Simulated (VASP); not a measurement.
# Ta (Fm-3m) in VASP: notebook

Ta is run at these levels: LDA; tasks: relaxation of cell and atoms, single point.

Everything below comes from runs of VASP 6.6.1. Logs are shortened: lines on timing, memory, paths and dates and some standing lists are left out, and cuts for length are marked.

### 1 The cell of the first run

It takes space group Fm-3m (No. 225, cubic). Conventional cell: a = 4.160 Å, b = 4.160 Å, c = 4.160 Å, α = 90.00°, β = 90.00°, γ = 90.00°. Within 3.9 Å of Ta (site symmetry m-3m) lie 12 Ta at 2.94 Å.

This isn't the form of Ta at room conditions, which is bcc.

### 2 Relaxation of cell and atoms, LDA

The input, INCAR:

```
PREC = Accurate ; ENCUT = 500
EDIFF = 1E-7 ; ISMEAR = 0
SIGMA = 0.1 ; LREAL = F
LASPH = T ; NELM = 120
ALGO = Normal ; ISIF = 3
LWAVE = F ; LCHARG = F
IBRION = 2 ; NSW = 100
EDIFFG = -0.002 ; GGA_COMPAT = F
NELMIN = 4
```

The input, KPOINTS:

```
Automatic mesh
0
Gamma
  14 14 14
```

The input, POSCAR:

```
Ta
1.0
    0.0000000000      2.0800838231      2.0800838231
    2.0800838231      0.0000000000      2.0800838231
    2.0800838231      2.0800838231      0.0000000000
Ta
1
Direct
    0.0000000000      0.0000000000      0.0000000000
```

Potentials or basis: VASP PAW LDA potentials, release 64 (Ta_pv).

The run is started by

```sh
$ cat potpaw_LDA.64/Ta_pv/POTCAR > POTCAR
$ mpirun -np 1 vasp_std > vasp.out
```

OUTCAR:

```text
PREC = Accurate
   ENCUT = 500
   EDIFF = 1E-7
   ISMEAR = 0
   LREAL = F
   LASPH = T
   NELM = 120
   ISIF = 3
   IBRION = 2
   NSW = 100
   EDIFFG = -0.002
   NELMIN = 4

 ion  position               nearest neighbor table
   1  0.000  0.000  0.000-

  LATTYP: Found a face centered cubic cell.
 ALAT       =     4.1601676462

  Lattice vectors:

 A1 = (   0.0000000000,   2.0800838231,   2.0800838231)
 A2 = (   2.0800838231,   0.0000000000,   2.0800838231)
 A3 = (   2.0800838231,   2.0800838231,   0.0000000000)

Analysis of symmetry for initial positions (statically):
=====================================================================
 Subroutine PRICEL returns:
 Original cell was already a primitive cell.

 Routine SETGRP: Setting up the symmetry group for a
 face centered cubic supercell.

 Subroutine GETGRP returns: Found 48 space group operations
 (whereof 48 operations were pure point group operations)
 out of a pool of 48 trial point group operations.

The static configuration has the point symmetry O_h .

Analysis of symmetry for dynamics (positions and initial velocities):
=====================================================================
 Subroutine PRICEL returns:
 Original cell was already a primitive cell.

 Routine SETGRP: Setting up the symmetry group for a
 face centered cubic supercell.

 Subroutine GETGRP returns: Found 48 space group operations
 (whereof 48 operations were pure point group operations)
 out of a pool of 48 trial point group operations.

The dynamic configuration has the point symmetry O_h .

 Subroutine INISYM returns: Found 48 space group operations
 (whereof 48 operations are pure point group operations),
 and found     1 'primitive' translations

----------------------------------------------------------------------------------------

                                     Primitive cell

  volume of cell :      18.0000

  direct lattice vectors                    reciprocal lattice vectors
     0.000000000  2.080083823  2.080083823    -0.240374928  0.240374928  0.240374928
     2.080083823  0.000000000  2.080083823     0.240374928 -0.240374928  0.240374928
     2.080083823  2.080083823  0.000000000     0.240374928  0.240374928 -0.240374928

  length of vectors
     2.941682754  2.941682754  2.941682754     0.416341589  0.416341589  0.416341589

  position of ions in fractional coordinates (direct lattice)
     0.000000000  0.000000000  0.000000000

  ion indices of the primitive-cell ions
   primitive index   ion index
                 1           1

----------------------------------------------------------------------------------------

 KPOINTS: Automatic mesh

Automatic generation of k-mesh.
 Grid dimensions read from file:
 generate k-points for:   14   14   14

 Generating k-lattice:

  Cartesian coordinates                     Fractional coordinates (reciprocal lattice)
    -0.017169638  0.017169638  0.017169638     0.071428571  0.000000000  0.000000000
     0.017169638 -0.017169638  0.017169638     0.000000000  0.071428571  0.000000000
     0.017169638  0.017169638 -0.017169638     0.000000000  0.000000000  0.071428571

  Length of vectors
     0.029738685  0.029738685  0.029738685

  Shift w.r.t. Gamma in fractional coordinates (k-lattice)
     0.000000000  0.000000000  0.000000000

 Subroutine IBZKPT returns following result:
 ===========================================

 Found    104 irreducible k-points:

 Following reciprocal coordinates:
            Coordinates               Weight
  0.000000  0.000000  0.000000      1.000000
  0.071429  0.000000  0.000000      8.000000
  0.142857  0.000000  0.000000      8.000000
  0.214286  0.000000  0.000000      8.000000
  0.285714  0.000000  0.000000      8.000000
  0.357143  0.000000  0.000000      8.000000
[... 16 lines left out ...]
  0.214286  0.142857  0.000000     24.000000
  0.285714  0.142857  0.000000     24.000000
 [... further k-points ...]
   k-points           NKPTS =    104   k-points in BZ     NKDIM =    104   number of bands    NBANDS=      9
   number of dos      NEDOS =    301   number of ions     NIONS =      1
   total plane-waves  NPLWV =  13824
   dimension x,y,z NGX =    24 NGY =   24 NGZ =   24
   dimension x,y,z NGXF=    48 NGYF=   48 NGZF=   48
   ions per type =               1
   NGX,Y,Z   is equivalent  to a cutoff of  13.56, 13.56, 13.56 a.u.
   NGXF,Y,Z  is equivalent  to a cutoff of  27.13, 27.13, 27.13 a.u.
 SYSTEM =  unknown system
   PREC   = accura    normal or accurate (medium, high low for compatibility)
   ISTART =      0    job   : 0-new  1-cont  2-samecut
   ICHARG =      2    charge: 1-file 2-atom 10-const
   ISPIN  =      1    spin polarized calculation?
   LNONCOLLINEAR =      F non collinear calculations
   LSORBIT =      F    spin-orbit coupling
   LASPH  =      T    aspherical Exc in radial PAW
   ENCUT  =  500.0 eV  36.75 Ry    6.06 a.u.   5.36  5.36  5.36*2*pi/ulx,y,z
   NELM   =    120;   NELMIN=  4; NELMDL= -5     # of ELM steps
   EDIFF  = 0.1E-06   stopping-criterion for ELM
   LREAL  =      F    real-space projection
   EDIFFG = -.2E-02   stopping-criterion for IOM
   NSW    =    100    number of steps for IOM
   IBRION =      2    ionic relax: 0-MD 1-quasi-New 2-CG
   NFREE  =      1    steps in history (QN), initial steepest desc. (CG)
   ISIF   =      3    stress and relaxation
   ISYM   =      2    0-nonsym 1-usesym 2-fastsym
   POTIM  = 0.5000    time-step for ionic-motion
   TEBEG  =    0.0;   TEEND  =   0.0 temperature during run
   PSTRESS=    0.0 pullay stress
   NELECT =      11.0000    total number of electrons
   NUPDOWN=      -1.0000    fix difference up-down
   EMIN   =  10.00;   EMAX   =-10.00  energy-range for DOS
   EFERMI =   0.00;   METHOD = LEGACY
   ISMEAR =     0;   SIGMA  =   0.10  broadening in eV -4-tet -1-fermi 0-gaus
   EFERMI_NEDOS =   21; number of points for ismear=-14 and -15
   IALGO  =     38    algorithm
   IMIX   =      4    mixing-type and parameters
     AMIX     =   0.40;   BMIX     =  1.00
     AMIX_MAG =   1.60;   BMIX_MAG =  1.00
  volume/ion in A,a.u.               =      18.00       121.47
  Fermi-wavevector in a.u.,A,eV,Ry     =   1.389254  2.625309 26.259595  1.930026
  Thomas-Fermi vector in A             =   2.513302
   LORBIT       =      0    0 simple, 1 ext, 2 COOP (PROOUT), +10 PAW based schemes
   GGA     = CA    functional components
   LHFCALC =     F    Hartree Fock is set to
   AEXX    =    0.0000 exact exchange contribution
   IVDW    =     0    specifies the selected vdW correction
   LEPSILON=     F    determine dielectric tensor
   LRPA    =     F    only Hartree local field effects (RPA)
 conjugate gradient relaxation of ions
 non-spin polarized calculation
 Gauss-broadening in eV      SIGMA  =   0.10
  energy-cutoff  :      500.00
  volume of cell :       18.00
 maximum number of plane-waves:       471
 NGX is ok and might be reduce to    24

--------------------------------------- Ionic step        1  -------------------------------------------

 number of electron      11.0000001 magnetization

 Free energy of the ion-electron system (eV)
  ---------------------------------------------------
  ext. energy  EPLUGINS =         0.00000000
  ---------------------------------------------------
  free energy    TOTEN  =       -12.53854382 eV

  energy without entropy =      -12.53256954  energy(sigma->0) =      -12.53555668

------------------------ aborting loop because EDIFF is reached ----------------------------------------

  FORCE on cell =-STRESS in cart. coord.  units (eV):
  Direction    XX          YY          ZZ          XY          YZ          ZX
  --------------------------------------------------------------------------------------
  -------------------------------------------------------------------------------------
  Total       -0.2557972     -0.2557972     -0.2557972      0.0000000     -0.0000000      0.0000000
  in kB      -22.7684732    -22.7684732    -22.7684732      0.0000000     -0.0000000      0.0000000
  external PRESSURE =     -22.7684732 kB  Pullay stress =       0.0000000 kB

 VOLUME and BASIS-vectors are now :
 -----------------------------------------------------------------------------
  energy-cutoff  :      500.00
  volume of cell :       18.00
      direct lattice vectors                 reciprocal lattice vectors
     0.000000000  2.080083823  2.080083823    -0.240374928  0.240374928  0.240374928
     2.080083823  0.000000000  2.080083823     0.240374928 -0.240374928  0.240374928
     2.080083823  2.080083823  0.000000000     0.240374928  0.240374928 -0.240374928
[... 141 lines left out ...]
 POSITION                                       TOTAL-FORCE (eV/Angst)
 -----------------------------------------------------------------------------------
      0.00000      0.00000      0.00000         0.000000      0.000000     -0.000000
 -----------------------------------------------------------------------------------
    total drift:                                0.000000      0.000000      0.000000

  FREE ENERGIE OF THE ION-ELECTRON SYSTEM (eV)
  ---------------------------------------------------
  free  energy   TOTEN  =       -12.5399526268 eV

  energy  without entropy=      -12.5340130735  energy(sigma->0) =      -12.53698285

--------------------------------------- Ionic step        6  -------------------------------------------

 number of electron      11.0000000 magnetization

 Free energy of the ion-electron system (eV)
  ---------------------------------------------------
  ext. energy  EPLUGINS =         0.00000000
  ---------------------------------------------------
  free energy    TOTEN  =       -12.53995296 eV

  energy without entropy =      -12.53401403  energy(sigma->0) =      -12.53698349

 E-fermi :   5.9041     XC(G=0): -12.8575

 val. band max:        5.8936741488   @ k =   0.3571   0.2143   0.0714
 cond. band min:       5.9196444899   @ k =  -0.3571   0.4286   0.1429
 fundamental gap:      0.0259703410
 Fermi energy:         5.9041103285

 k-point     1 :       0.0000    0.0000    0.0000
  band No.  band energies     occupation
      1     -27.3711      2.00000
      2     -27.3711      2.00000
      3     -27.3711      2.00000
      4      -2.3916      2.00000
      5       6.2529      0.00000
      6       6.2529      0.00000
      7       6.2529      0.00000
      8       9.4356      0.00000
      9       9.4356      0.00000

 k-point     2 :       0.0714    0.0000    0.0000
  band No.  band energies     occupation
      1     -27.4376      2.00000
      2     -27.3793      2.00000
      3     -27.3793      2.00000
      4      -2.1720      2.00000
      5       6.0688      0.01988
      6       6.3564      0.00000
      7       6.3564      0.00000
      8       9.3327      0.00000
      9       9.3327      0.00000
[... 253 lines left out ...]
 k-point    24 :       0.2857    0.1429    0.0000
  band No.  band energies     occupation
      1     -28.0058      2.00000
      2     -27.5404      2.00000
      3     -27.5281      2.00000
      4       0.2861      2.00000
      5       4.4501      2.00000
      6       6.3823      0.00000
      7       7.3971      0.00000
      8       8.7505      0.00000
      9      10.5019      0.00000

 [... further k-points ...]

------------------------ aborting loop because EDIFF is reached ----------------------------------------

  FORCE on cell =-STRESS in cart. coord.  units (eV):
  Direction    XX          YY          ZZ          XY          YZ          ZX
  --------------------------------------------------------------------------------------
  -------------------------------------------------------------------------------------
  Total       -0.0002354     -0.0002354     -0.0002354      0.0000000     -0.0000000      0.0000000
  in kB       -0.0211857     -0.0211857     -0.0211857      0.0000000     -0.0000000      0.0000000
  external PRESSURE =      -0.0211857 kB  Pullay stress =       0.0000000 kB

 VOLUME and BASIS-vectors are now :
 -----------------------------------------------------------------------------
  energy-cutoff  :      500.00
  volume of cell :       17.80
      direct lattice vectors                 reciprocal lattice vectors
     0.000000000  2.072480754  2.072480754    -0.241256764  0.241256764  0.241256764
     2.072480754 -0.000000000  2.072480754     0.241256764 -0.241256764  0.241256764
     2.072480754  2.072480754  0.000000000     0.241256764  0.241256764 -0.241256764

 POSITION                                       TOTAL-FORCE (eV/Angst)
 -----------------------------------------------------------------------------------
      2.07248     -0.00000      2.07248         0.000000     -0.000000      0.000000
 -----------------------------------------------------------------------------------
    total drift:                                0.000000      0.000000      0.000000

  FREE ENERGIE OF THE ION-ELECTRON SYSTEM (eV)
  ---------------------------------------------------
  free  energy   TOTEN  =       -12.5399529562 eV

  energy  without entropy=      -12.5340140308  energy(sigma->0) =      -12.53698349

 reached required accuracy - stopping structural energy minimisation
```

Run time: 24 s. Hardware: 1 thread of Intel Xeon 8481C, shared host; peak memory 0.14 GiB.

What came out:

```
Free energy                           : -12.5400 eV
Relaxed volume                        : 17.80 Å³/atom
Relaxed cell                          : a = 2.931 Å, b = 2.931 Å, c = 2.931 Å, α = 60.00°, β = 60.00°, γ = 60.00°
Space group after relaxing (to 0.1 Å) : Fm-3m (No. 225)
Energy gained by relaxing             : 1.4 meV/atom
Ionic steps                           : 6
Pressure after relaxing               : 0.0 GPa
Band gap on the k mesh                : zero (an odd number of electrons rules out a gap without spin polarisation)
```

The path:
```csv
step,energy change (eV),largest force (eV/Å),pressure (GPa),volume (Å³)
1,0.0000,0.0000,-2.28,18.00
2,0.0068,0.0000,5.84,17.34
3,-0.0014,0.0000,-0.02,17.81
4,-0.0014,0.0000,0.02,17.80
5,-0.0014,0.0000,-0.03,17.81
6,-0.0014,0.0000,0.00,17.80
```

Final structure:
```cif
data_structure
_symmetry_space_group_name_H-M 'P 1'
_symmetry_Int_Tables_number 1
_cell_length_a 2.9309
_cell_length_b 2.9309
_cell_length_c 2.9309
_cell_angle_alpha 60.000
_cell_angle_beta 60.000
_cell_angle_gamma 60.000
_cell_volume 17.80
loop_
_atom_site_label
_atom_site_type_symbol
_atom_site_fract_x
_atom_site_fract_y
_atom_site_fract_z
_atom_site_occupancy
Ta1 Ta 0.00000 0.00000 0.00000 1
```

Levels at points of the mesh, in eV from the Fermi level:
```tsv
k point	band 2	band 3	band 4	band 5	band 6	band 7	band 8	band 9
(0.00, 0.00, 0.00)	-33.28	-33.28	-8.30	0.35	0.35	0.35	3.53	3.53
(0.50, 0.00, 0.00)	-33.44	-33.44	-4.85	0.09	0.09	1.01	6.08	6.08
(0.50, 0.50, 0.00)	-33.72	-33.72	-4.72	-3.65	3.33	6.04	6.84	6.84
```

Caveat: spin-orbit coupling is left out, which moves the levels of the heavy elements.

### 3 Single point, LDA

This run uses another cell than the first one, of 17.74 Å³/atom.

The input, INCAR:

```
SYSTEM = Ta
ALGO = Normal
EDIFF = 1E-6
ENCUT = 500
GGA_COMPAT = .False.
ISIF = 2
ISMEAR = 0
LASPH = .True.
LCHARG = .False.
LREAL = .False.
LWAVE = .False.
NBANDS = 12
NELM = 120
PREC = Accurate
SIGMA = 0.1
```

The input, KPOINTS:

```
k-points
0
Gamma
  14 14 14
  0 0 0
```

The input, POSCAR:

```
Ta
1.0
    0.0000000000      2.0700580335      2.0700580335
    2.0700580335      0.0000000000      2.0700580335
    2.0700580335      2.0700580335      0.0000000000
Ta
1
Direct
    0.0000000000      0.0000000000      0.0000000000
```

Potentials or basis: VASP PAW LDA potentials, release 64 (Ta_pv).

The run is started by

```sh
$ cat potpaw_LDA.64/Ta_pv/POTCAR > POTCAR
$ mpirun -np 1 vasp_std > vasp.out
```

It took 11 s on 1 thread of Intel Xeon 8481C, shared host; peak memory 0.14 GiB.

It converged, with:

```yaml
Free_energy: -12.5397 eV
Pressure: 0.8 GPa
Band_gap_on_the_k_mesh: zero (an odd number of electrons rules out a gap without spin polarisation)
```

Levels at points of the mesh, in eV from the Fermi level:
| k point | band 1 | band 2 | band 3 | band 4 | band 5 | band 6 | band 7 | band 8 | band 9 | band 10 |
| --- | --- | --- | --- | --- | --- | --- | --- | --- | --- | --- |
| (0.00, 0.00, 0.00) | -33.26 | -33.26 | -33.26 | -8.31 | 0.35 | 0.35 | 0.35 | 3.54 | 3.54 | 12.70 |
| (0.50, 0.00, 0.00) | -34.51 | -33.43 | -33.43 | -4.87 | 0.08 | 0.08 | 1.02 | 6.10 | 6.10 | 10.77 |
| (0.50, 0.50, 0.00) | -34.43 | -33.71 | -33.71 | -4.75 | -3.67 | 3.35 | 6.07 | 6.87 | 6.87 | 11.63 |

Caveat: spin-orbit coupling is left out, which moves the levels of the heavy elements.

The gap in the log of VASP goes by the Fermi energy; the results here count the filled bands.